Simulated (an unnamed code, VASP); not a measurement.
**HgSe: VASP beside the unnamed code**

```
Hg Se
1.0
     0.00000    3.04609    3.04609
     3.04609    0.00000    3.04609
     3.04609    3.04609    0.00000
Hg Se
1 1
Cartesian
  0.0000 0.0000 0.0000
  4.5691 4.5691 4.5691
```

Change from the starting cell: volume scaled by 1.01, crystal datasets.

Alike in both runs: task electric field gradients; functional PBEsol; k mesh 8 × 8 × 8; occupations fermi-dirac, width 0.01 eV; no spin polarisation.

|  | VASP | unnamed code |
| --- | --- | --- |
| version | VASP 6.6.1 | unnamed code |
| potentials or method | VASP PAW PBE potentials, release 64 (Hg, Se), cutoff 400 eV | all-electron PAW with datasets made for the crystal, scalar-relativistic |

```tsv
	VASP	unnamed code	unnamed code less VASP
pressure (GPa)	1.4	1.1	-0.30
```

VASP's potentials were made for PBE, not for PBEsol. The unnamed code ran all-electron here, and VASP with PAW potentials.

Spin-orbit coupling is off throughout.

Cost of the runs:

- unnamed code: 8.1 s of wall time on 1 thread of an Arm Neoverse V1, started by `dft run input.yaml --threads 1 --pin off --max-ram 3072MiB --backend cpu --events-out ev --progress --plain --runs-dir out`.

Each time is that of a single run on a shared host, so it is rough. A run may also have computed things that aren't shown. The unnamed code was a development build. These times show the scale of the cost.
